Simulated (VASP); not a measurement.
# Fe (Im-3m) in VASP: notebook, part 2 of 2

VASP 6.6.1. The steps go on from the part before.

## 3. Relaxation of cell and atoms, LDA, collinear spin, ferromagnetic start, target pressure 12.5 GPa, at which the enthalpy is minimised

This run uses another cell than the first one, of 9.95 Å³/atom.

The input, INCAR:

```
PREC = Accurate ; ENCUT = 600
EDIFF = 1E-7 ; ISMEAR = 0
SIGMA = 0.1 ; LREAL = False
LASPH = True ; NELM = 200
ALGO = Normal ; ISIF = 3
LWAVE = False ; LCHARG = False
ISPIN = 2 ; MAGMOM = 2.1
LORBIT = 11 ; LMAXMIX = 4
GGA = CA ; IBRION = 2
NSW = 100 ; EDIFFG = -0.002
PSTRESS = 125.0 ; GGA_COMPAT = False
NELMIN = 4
```

The input, KPOINTS:

```
Automatic mesh
0
Gamma
  22 22 22
```

The input, POSCAR:

```
Fe
1.0
   -1.3549662480      1.3549662480      1.3549662480
    1.3549662480     -1.3549662480      1.3549662480
    1.3549662480      1.3549662480     -1.3549662480
Fe
1
Direct
    0.0000000000      0.0000000000      0.0000000000
```

Potentials or basis: VASP PAW LDA potentials, release 64 (Fe).

The run is started by

```console
> cat potpaw_LDA.64/Fe/POTCAR > POTCAR
> mpirun -np 1 vasp_std > vasp.out
```

OUTCAR:

```text
PREC = Accurate
   ENCUT = 600
   EDIFF = 1E-7
   ISMEAR = 0
   LREAL = False
   LASPH = True
   NELM = 200
   ISIF = 3
   ISPIN = 2
   LORBIT = 11
   GGA = CA
   IBRION = 2
   NSW = 100
   EDIFFG = -0.002
   PSTRESS = 125.0
   NELMIN = 4

 ion  position               nearest neighbor table
   1  0.000  0.000  0.000-

  LATTYP: Found a body centered cubic cell.
 ALAT       =     2.7099324960

  Lattice vectors:

 A1 = (  -1.3549662480,   1.3549662480,   1.3549662480)
 A2 = (   1.3549662480,  -1.3549662480,   1.3549662480)
 A3 = (   1.3549662480,   1.3549662480,  -1.3549662480)

Analysis of symmetry for initial positions (statically):
=====================================================================
 Subroutine PRICEL returns:
 Original cell was already a primitive cell.

 Routine SETGRP: Setting up the symmetry group for a
 body centered cubic supercell.

 Subroutine GETGRP returns: Found 48 space group operations
 (whereof 48 operations were pure point group operations)
 out of a pool of 48 trial point group operations.

The static configuration has the point symmetry O_h .

Analysis of symmetry for dynamics (positions and initial velocities):
=====================================================================
 Subroutine PRICEL returns:
 Original cell was already a primitive cell.

 Routine SETGRP: Setting up the symmetry group for a
 body centered cubic supercell.

 Subroutine GETGRP returns: Found 48 space group operations
 (whereof 48 operations were pure point group operations)
 out of a pool of 48 trial point group operations.

The dynamic configuration has the point symmetry O_h .

Analysis of structural, dynamic, and magnetic symmetry:
=====================================================================
 Subroutine PRICEL returns:
 Original cell was already a primitive cell.

 Routine SETGRP: Setting up the symmetry group for a
 body centered cubic supercell.
[... 133 lines left out ...]
   LRPA    =     F    only Hartree local field effects (RPA)
 conjugate gradient relaxation of ions
 spin polarized calculation
 Gauss-broadening in eV      SIGMA  =   0.10
  energy-cutoff  :      600.00
  volume of cell :        9.95
 maximum number of plane-waves:       370
   NGX =  9   NGY =  9   NGZ =  9

--------------------------------------- Ionic step        1  -------------------------------------------

 number of electron       8.0000002 magnetization       1.8659135

 Free energy of the ion-electron system (eV)
  ---------------------------------------------------
  ext. energy  EPLUGINS =         0.00000000
  ---------------------------------------------------
  free energy    TOTEN  =        -9.21161432 eV

  energy without entropy =       -9.20618100  energy(sigma->0) =       -9.20889766

------------------------ aborting loop because EDIFF is reached ----------------------------------------

  FORCE on cell =-STRESS in cart. coord.  units (eV):
  Direction    XX          YY          ZZ          XY          YZ          ZX
  --------------------------------------------------------------------------------------
  -------------------------------------------------------------------------------------
  Total        0.6890194      0.6890194      0.6890194      0.0000000     -0.0000000     -0.0000000
  in kB      110.9421606    110.9421606    110.9421606      0.0000000     -0.0000000     -0.0000000
  external PRESSURE =     -14.0578394 kB  Pullay stress =     125.0000000 kB
[... 61 lines left out ...]
--------------------------------------- Ionic step        3  -------------------------------------------

 number of electron       8.0000003 magnetization       1.8560917

 Free energy of the ion-electron system (eV)
  ---------------------------------------------------
  ext. energy  EPLUGINS =         0.00000000
  ---------------------------------------------------
  free energy    TOTEN  =        -9.20829724 eV

  energy without entropy =       -9.20284139  energy(sigma->0) =       -9.20556932

 E-fermi :   7.3087     XC(G=0): -14.2075

 val. band max:        7.3063467862   @ k =  -0.1818   0.2273   0.0909
 cond. band min:       7.3138823061   @ k =  -0.3636   0.4091   0.3182
 fundamental gap:      0.0075355198
 Fermi energy:         7.3087322450

 spin component 1

 k-point     1 :       0.0000    0.0000    0.0000
  band No.  band energies     occupation
      1      -2.0990      1.00000
      2       4.6897      1.00000
      3       4.6897      1.00000
      4       4.6897      1.00000
      5       6.3586      1.00000
      6       6.3586      1.00000
      7      33.4464      0.00000
      8      33.4464      0.00000
      9      33.4464      0.00000
[... 265 lines left out ...]
 k-point    24 :       0.1364    0.0909    0.0000
  band No.  band energies     occupation
      1      -0.4131      1.00000
      2       4.2727      1.00000
      3       4.4008      1.00000
      4       5.7765      1.00000
      5       6.0083      1.00000
      6       6.4701      1.00000
      7      27.7535      0.00000
      8      29.5650      0.00000
      9      33.9759      0.00000

 [... further k-points ...]

 spin component 2

 k-point     1 :       0.0000    0.0000    0.0000
  band No.  band energies     occupation
      1      -1.7279      1.00000
      2       6.1859      1.00000
      3       6.1859      1.00000
      4       6.1859      1.00000
      5       8.3787      0.00000
      6       8.3787      0.00000
      7      33.6277      0.00000
      8      33.6277      0.00000
      9      33.6277      0.00000
[... 308 lines left out ...]
  energy  without entropy=       -9.2028413910  energy(sigma->0) =       -9.20556932

  enthalpy is  TOTEN    =        -8.4354892461 eV   P V=        0.7728079983

 reached required accuracy - stopping structural energy minimisation

 total charge

# of ion       s       p       d       tot
------------------------------------------
    1        0.550   0.666   6.384   7.601

 magnetization (x)

# of ion       s       p       d       tot
------------------------------------------
    1       -0.008  -0.033   1.862   1.820
```

CONTCAR:

```text
Fe
   1.00000000000000
    -1.3529156755601170    1.3529156755601170    1.3529156755601170
     1.3529156755601170   -1.3529156755601170    1.3529156755601170
     1.3529156755601170    1.3529156755601170   -1.3529156755601170
  Fe
     1
Direct
     0.0000000000000000    0.0000000000000000    0.0000000000000000

  0.00000000E+00  0.00000000E+00  0.00000000E+00
```

It took 63 s on 1 thread of Oxide Virtual Turin-like, shared host; peak memory 0.15 GiB.

Results:

```
Free energy                                                : -9.2083 eV
Relaxed volume                                             : 9.91 Å³/atom
Relaxed cell                                               : a = 2.343 Å, b = 2.343 Å, c = 2.343 Å, α = 109.47°, β = 109.47°, γ = 109.47°
Space group after relaxing (to 0.1 Å)                      : Im-3m (No. 229)
Energy change on relaxing (the run minimises the enthalpy) : +3.3 meV/atom
Ionic steps                                                : 3
Pressure after relaxing                                    : 12.5 GPa
Net moment                                                 : 1.86 μB per cell
Site moments                                               : Fe +1.82 μB
Valence electrons inside the program's atomic spheres      : Fe 7.60
```

The path:
```csv
step,energy change (eV),largest force (eV/Å),pressure (GPa),volume (Å³)
1,0.0000,0.0000,11.09,9.95
2,0.0102,0.0000,14.92,9.83
3,0.0033,0.0000,12.48,9.91
```

Final structure:
```
CELL_PARAMETERS angstrom
-1.35292 1.35292 1.35292
1.35292 -1.35292 1.35292
1.35292 1.35292 -1.35292
ATOMIC_POSITIONS crystal
Fe 0.00000 0.00000 0.00000
```

Levels at points of the mesh, in eV from the Fermi level:
Spin up:
| k point | band 3 | band 4 | band 5 | band 6 | band 7 | band 8 |
| --- | --- | --- | --- | --- | --- | --- |
| (0.00, 0.00, 0.00) | -2.62 | -2.62 | -0.95 | -0.95 | 26.14 | 26.14 |
| (0.50, 0.00, 0.00) | -0.90 | -0.69 | 0.35 | 0.75 | 8.65 | 19.35 |
| (0.50, 0.50, 0.50) | 0.40 | 0.40 | 0.40 | 10.77 | 10.77 | 10.77 |
Spin down:
```
           k point  band 1  band 2  band 3  band 4  band 5  band 6  band 7
(0.00, 0.00, 0.00)   -9.04   -1.12   -1.12   -1.12    1.07    1.07   26.32
(0.50, 0.00, 0.00)   -4.72   -2.63    0.73    0.99    1.38    2.49    9.82
(0.50, 0.50, 0.50)   -4.35   -4.35    2.12    2.12    2.12   11.21   11.21
```

Caveat: the cell is relaxed towards a set pressure, so the run minimises the enthalpy, not the energy.

## 4. Relaxation of cell and atoms, LDA, collinear spin, ferromagnetic start, target pressure 12.5 GPa, at which the enthalpy is minimised

This run uses another cell than the first one, of 9.95 Å³/atom.

The input, INCAR:

```
SYSTEM = Fe
ALGO = Normal
EDIFF = 1E-7
EDIFFG = -0.004
ENCUT = 600
GGA_COMPAT = .False.
IBRION = 2
ISIF = 3
ISMEAR = 0
ISPIN = 2
LASPH = .True.
LCHARG = .False.
LMAXMIX = 4
LORBIT = 11
LREAL = .False.
LWAVE = .False.
MAGMOM = 2.09
NELM = 200
NELMIN = 4
NSW = 70
PREC = Accurate
PSTRESS = 125.0
SIGMA = 0.1
```

The input, KPOINTS:

```
k-points
0
Gamma
  22 22 22
  0 0 0
```

The input, POSCAR:

```
Fe
1.0
   -1.3547663625      1.3547663625      1.3547663625
    1.3547663625     -1.3547663625      1.3547663625
    1.3547663625      1.3547663625     -1.3547663625
Fe
1
Direct
    0.0000000000      0.0000000000      0.0000000000
```

The run is started by

```console
> cat potpaw_LDA.64/Fe/POTCAR > POTCAR
> mpirun -np 1 vasp_std > vasp.out
```

Run time: 2.1 min. Hardware: 1 thread of Oxide Virtual Turin-like, shared host; peak memory 0.15 GiB.

It converged, with:

```
Free energy                                                : -9.2083 eV
Relaxed volume                                             : 9.91 Å³/atom
Relaxed cell                                               : a = 2.343 Å, b = 2.343 Å, c = 2.343 Å, α = 109.47°, β = 109.47°, γ = 109.47°
Space group after relaxing (to 0.1 Å)                      : Im-3m (No. 229)
Energy change on relaxing (the run minimises the enthalpy) : +3.0 meV/atom
Ionic steps                                                : 3
Pressure after relaxing                                    : 12.5 GPa
Net moment                                                 : 1.86 μB per cell
Site moments                                               : Fe +1.82 μB
Valence electrons inside the program's atomic spheres      : Fe 7.60
```

The path:
```csv
step,energy change (eV),largest force (eV/Å),pressure (GPa),volume (Å³)
1,0.0000,0.0000,11.23,9.95
2,0.0092,0.0000,14.69,9.83
3,0.0030,0.0000,12.48,9.91
```

Final structure:
```xyz
1
Lattice="-1.3529 1.3529 1.3529 1.3529 -1.3529 1.3529 1.3529 1.3529 -1.3529" Properties=species:S:1:pos:R:3 pbc="T T T"
Fe    0.0000    0.0000    0.0000
```

Levels at points of the mesh, in eV from the Fermi level:
Spin up:
```
           k point  band 3  band 4  band 5  band 6  band 7  band 8
(0.00, 0.00, 0.00)   -2.62   -2.62   -0.95   -0.95   26.14   26.14
(0.50, 0.00, 0.00)   -0.90   -0.69    0.35    0.75    8.65   19.35
(0.50, 0.50, 0.50)    0.40    0.40    0.40   10.77   10.77   10.77
```
Spin down:
| k point | band 1 | band 2 | band 3 | band 4 | band 5 | band 6 | band 7 | band 8 |
| --- | --- | --- | --- | --- | --- | --- | --- | --- |
| (0.00, 0.00, 0.00) | -9.04 | -1.12 | -1.12 | -1.12 | 1.07 | 1.07 | 26.32 | 26.32 |
| (0.50, 0.00, 0.00) | -4.72 | -2.63 | 0.73 | 0.99 | 1.38 | 2.49 | 9.82 | 19.66 |
| (0.50, 0.50, 0.50) | -4.35 | -4.35 | 2.12 | 2.12 | 2.12 | 11.21 | 11.21 | 11.21 |

Caveat: the cell is relaxed towards a set pressure, so the run minimises the enthalpy, not the energy. LDA usually gives volumes a few per cent too small.
